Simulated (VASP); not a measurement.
TaMo2C3, 6 atoms in the cell. It takes space group P4mm (No. 99, tetragonal). The conventional cell has a = 3.030 Å, b = 3.030 Å, c = 8.156 Å, α = 90.00°, β = 90.00°, γ = 90.00°. Within 2.8 Å of Ta (site symmetry 4mm) lie 4 C at 2.14 Å. Mo (site symmetry 4mm) has 5 C at 2.13 to 2.26 Å within 2.8 Å. Mo (site symmetry 4mm) has 4 C at 2.10 Å within 2.8 Å. Within 2.8 Å of C (site symmetry 4mm) lie 4 Ta at 2.14 Å and 1 Mo at 2.26 Å. C (site symmetry 2mm) has 4 Mo at 2.10 to 2.13 Å and 4 C at 2.14 Å within 2.8 Å. The cell was generated, and may not be a known phase.

* Program: VASP 6.6.1
* Task: single point
* Functional: PBE
* Potentials or basis: VASP PAW PBE potentials, release 64 (Ta_pv, Mo_sv, C)
* Cutoff: 520 eV
* k mesh: 6 × 6 × 4
* Occupations: gaussian, width 0.1 eV
* Spin: no spin polarisation
* Dipole correction: no
* Further INCAR settings: ALGO = Normal; EDIFF = 1e-07; NBANDS = 34

Potentials or basis: VASP PAW PBE potentials, release 64 (Ta_pv, Mo_sv, C).

Launch:

```bash
$ cat potpaw_PBE.64/Ta_pv/POTCAR potpaw_PBE.64/Mo_sv/POTCAR potpaw_PBE.64/C/POTCAR > POTCAR
$ mpirun -np 1 vasp_std > vasp.out
```

Hardware: 1 thread of AMD EPYC 7R43 64-Core Processor (Zen 3), on a shared host.

Q: Estimate the wall time of this run.

A: It took 2.5 min on 1 thread of AMD EPYC 7R43 64-Core Processor (Zen 3) (shared host), peak memory 0.18 GiB. Counts: scf iterations 17, k points 30.
